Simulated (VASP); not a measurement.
Set up this calculation in VASP 6.6.1, as the native input.

* Task: single point
* Functional: PBE
* Potentials or basis: VASP PAW PBE potentials, release 64 (Li_sv, Zn, O)
* Cutoff: 520 eV
* k mesh: 6 × 6 × 6
* Occupations: gaussian, width 0.02 eV
* Spin: no spin polarisation
* Dipole correction: no
* Further INCAR settings: ALGO = Normal; EDIFF = 1e-06; NBANDS = 41

The structure of Li2ZnO2 lies in POSCAR:

```
Li2ZnO2
1.0
    3.7069781362     -3.1723178664     -0.0156293490
    3.7069781362      3.1723178664     -0.0156293490
   -1.8353517146      0.0000000000      4.9503110670
Li Zn O
4 2 4
Direct
    0.0061230484      0.5124729208      0.9895565813
    0.5124729208      0.0061230484      0.9895565813
    0.5445654809      0.5445654809      0.1087322593
    0.9089691123      0.9089691123      0.5895321318
    0.0402685536      0.0402685536      0.1251340741
    0.4127660695      0.4127660695      0.6004131909
    0.2221126233      0.7191554310      0.8310311908
    0.8186742066      0.8186742066      0.2162869237
    0.7191554310      0.2221126233      0.8310311908
    0.3144755831      0.3144755831      0.2187226634
```

The input as run:

INCAR

```
SYSTEM = Li2ZnO2
PREC = Accurate ; ENCUT = 520
EDIFF = 1E-6 ; ISMEAR = 0
SIGMA = 0.02 ; LREAL = .FALSE.
LASPH = .TRUE. ; NELM = 100
ALGO = Normal ; ISIF = 2
LWAVE = .FALSE. ; LCHARG = .FALSE.
GGA = PE ; NBANDS = 41
```

KPOINTS

```
Automatic mesh
0
G
  6 6 6
  0 0 0
```

Potentials or basis: VASP PAW PBE potentials, release 64 (Li_sv, Zn, O).

Launch:

```bash
$ cat potpaw_PBE.64/Li_sv/POTCAR potpaw_PBE.64/Zn/POTCAR potpaw_PBE.64/O/POTCAR > POTCAR
$ mpirun -np 1 vasp_std > vasp.out
```

It gave:

| Quantity | Value |
| --- | --- |
| Largest force | 0.104 eV/Å |
| Band gap on the k mesh | 1.85 eV |

Run time: 3.7 min on 1 thread of AMD EPYC 9R45 96-Core Processor (Zen 5), with other jobs on the host, peak memory 0.36 GiB.
